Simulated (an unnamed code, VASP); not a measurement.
# One calculation of N, two programs

The input INCAR:

```
PREC = Accurate ; ENCUT = 520
EDIFF = 1E-6 ; ISMEAR = 0
SIGMA = 0.05 ; LREAL = False
LASPH = True ; NELM = 120
ALGO = Normal ; ISIF = 2
LWAVE = False ; LCHARG = False
LDIPOL = True ; IDIPOL = 3
DIPOL = 0.5 0.5 0.702 ; GGA = PE
IVDW = 12 ; NBANDS = 12
GGA_COMPAT = False ; NELMDL = -8
```

File KPOINTS:

```
regular mesh
0
Gamma
  3 3 1
```

File POSCAR:

```
N
1.0
    7.6016913818      0.0000000000      0.0000000000
   -3.8008456909      6.5832578483      0.0000000000
    0.0000000000      0.0000000000     24.9825994003
N
2
Direct
    0.1495390595      0.9445603041      0.7104580662
    0.0921936523      0.7903846286      0.6943355948
```

Input for the unnamed code:

```yaml
crystal:
  lattice:
    - [7.6016913818, 0.0, 0.0]
    - [-3.8008456909, 6.5832578483, 0.0]
    - [0.0, 0.0, 24.9825994003]
  atoms:
    - { symbol: "N", position: [0.1495390595, 0.9445603041, 0.7104580662] }
    - { symbol: "N", position: [0.0921936523, 0.7903846286, 0.6943355948] }
basis:
  ecutwfc: 420
kpoints:
  mp_grid: { grid: [3, 3, 1] }
hamiltonian:
  xc: pbe
  dispersion: d3bj
scf:
  occupations: { method: gaussian, width: 0.05 }
output:
  forces: true
  eigenvalues: true
  write_density: true
  volumetric_format: npy
efield:
  axis: 3
  dipole_correction: true
  ramp_width: 0.04
```

Alike in both runs: task single point; functional PBE; dispersion D3(BJ); k mesh 3 × 3 × 1; occupations gaussian, width 0.05 eV; no spin polarisation.

|  | VASP | unnamed code |
| --- | --- | --- |
| version | VASP 6.6.1 | unnamed code |
| potentials or method | VASP PAW PBE potentials, release 64 (N) | scalar-relativistic, plane waves, PAW |
| plane-wave cutoff (eV) | 520 | 420 |
| valence electrons in the cell | 10 | 10 |

|  | VASP | unnamed code | unnamed code less VASP |
| --- | --- | --- | --- |
| gap on the k mesh at the Fermi level (eV) | 8.18 | 8.23 | +0.041 |
| rms of the force components (eV/Å) | 0.995 | 0.007 | -0.9880 |

Atom by atom the forces differ by 1.003 eV/Å (rms over components). One of these differences is far larger than is usual between the two programs; its cause wasn't traced.

Noted on VASP's run: the standard files for N, O and F lose accuracy on very short bonds.

How long it took:

|  | unnamed code | VASP |
| --- | --- | --- |
| wall time | 2.9 s | not given |
| run on | 4 threads | 1 core |
| processor | Intel Xeon 6975P-C (Granite Rapids) | AMD EPYC 7R13 (Zen 3) |
| launch command | `dft run input.yaml --threads 4 --pin off --max-ram 10240MiB --backend cpu --events-out ev --progress --plain --runs-dir out` | `mpirun -np 1 vasp_std > vasp.out` |

Each time is that of a single run on a shared host, so it is rough. A time includes anything else that the run computed. The unnamed code was a development build.
